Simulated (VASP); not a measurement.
A run of VASP 6.6.1:

File INCAR:

```
SYSTEM = HfO2
PREC = Accurate ; ENCUT = 600
EDIFF = 1E-7 ; ISMEAR = 0
SIGMA = 0.01 ; LREAL = .FALSE.
LASPH = .TRUE. ; NELM = 120
ALGO = Normal ; ISIF = 3
LWAVE = .FALSE. ; LCHARG = .FALSE.
GGA = PS ; IBRION = 2
NSW = 80 ; EDIFFG = -0.001
PSTRESS = 150.0 ; GGA_COMPAT = .FALSE.
NELMIN = 4
```

KPOINTS

```
Automatic mesh
0
G
  8 8 8
  0 0 0
```

File POSCAR:

```
HfO2
1.0
    0.0000000000      2.4980876381      2.4980876381
    2.4980876381      0.0000000000      2.4980876381
    2.4980876381      2.4980876381      0.0000000000
Hf O
1 2
Direct
    0.0000000000      0.0000000000      0.0000000000
    0.2500000000      0.2500000000      0.2500000000
    0.7500000000      0.7500000000      0.7500000000
```

Potentials or basis: VASP PAW PBE potentials, release 64 (Hf_pv, O).

Command:

```sh
$ cat potpaw_PBE.64/Hf_pv/POTCAR potpaw_PBE.64/O/POTCAR > POTCAR
$ mpirun -np 1 vasp_std > vasp.out
```

Hardware: 1 thread of Intel Xeon 8259CL, on a shared host.

Q: How long does it take, and how much memory?

A: Wall time 2.2 min on 1 thread of Intel Xeon 8259CL, with other jobs on the host, peak memory 0.18 GiB. Counts: scf iterations 57, k points 29, ion steps 7.
